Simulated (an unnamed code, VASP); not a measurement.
**Two plane-wave programs on SnS2**

The input INCAR:

```
PREC = Accurate ; ENCUT = 500
EDIFF = 1E-6 ; ISMEAR = 0
SIGMA = 0.05 ; LREAL = False
LASPH = True ; NELM = 120
ALGO = Normal ; ISIF = 2
LWAVE = False ; LCHARG = False
GGA = PE ; NBANDS = 20
GGA_COMPAT = False
```

File KPOINTS:

```
Automatic mesh
0
Gamma
  8 8 4
```

Contents of POSCAR:

```
SnS2
1.0
    3.6235996058      0.0000000000      0.0000000000
   -1.8117998029      3.1381293118      0.0000000000
    0.0000000000      0.0000000000      5.4175484982
Sn S
1 2
Direct
    0.0000000000      0.0000000000      0.0000000000
    0.3333333333      0.6666666667      0.2720014038
    0.6666666667      0.3333333333      0.7279985962
```

Input for the unnamed code:

```yaml
crystal:
  lattice:
    - [3.62359960579, -2.960874162678e-11, -5.053531116047e-33]
    - [-1.81179980287, 3.138129311772, -9.545303826237e-34]
    - [-8.152394536287e-33, -6.484859290228e-33, 5.417548498174]
  atoms:
    - { symbol: Sn, position: [1.523485042037e-34, -3.147377734685e-35, 1.64721842863e-83] }
    - { symbol: S, position: [0.3333333333333, 0.6666666666667, 0.2720014037787] }
    - { symbol: S, position: [0.6666666666667, 0.3333333333333, 0.7279985962213] }
basis:
  ecutwfc: "58.8 Ry"
  ecutrho_ratio: 4
kpoints:
  mp_grid: { grid: [8, 8, 4] }
hamiltonian:
  xc: pbe
scf:
  occupations: { method: gaussian, width: 0.05 }
output:
  forces: true
  stress: true
```

Alike in both runs: task single point; functional PBE; k mesh 8 × 8 × 4; occupations gaussian, width 0.05 eV; no spin polarisation.

|  | VASP | unnamed code |
| --- | --- | --- |
| version | VASP 6.6.1 | unnamed code |
| potentials or method | VASP PAW PBE potentials, release 64 (Sn_d, S) | scalar-relativistic, plane waves, PAW |
| plane-wave cutoff (eV) | 500 | 800 |
| valence electrons in the cell | 26 | 26 |

VASP gave:

| Property | Result |
| --- | --- |
| pressure (GPa) | 6.8 |
| traceless stress, the component that is largest in VASP (GPa) | 0.13 |
| rms of the force components (eV/Å) | 0.004 |

Problem. What did the unnamed code give for the same quantities?

Solution. Pressure (GPa): 7.0; traceless stress, the component that is largest in VASP (GPa): 0.10; rms of the force components (eV/Å): 0.001.

Atom by atom the forces differ by 0.004 eV/Å (rms over components).

Time and hardware:

- unnamed code: 1.5 s of wall time on 4 threads of an Arm Neoverse V1, started by `dft run input.yaml --threads 4 --pin off --max-ram 8192MiB --backend cpu --events-out ev --progress --plain --runs-dir out`.

Each time is that of a single run on a host shared with other jobs, which can slow it. A time includes anything else that the run computed. The unnamed code was a development build.
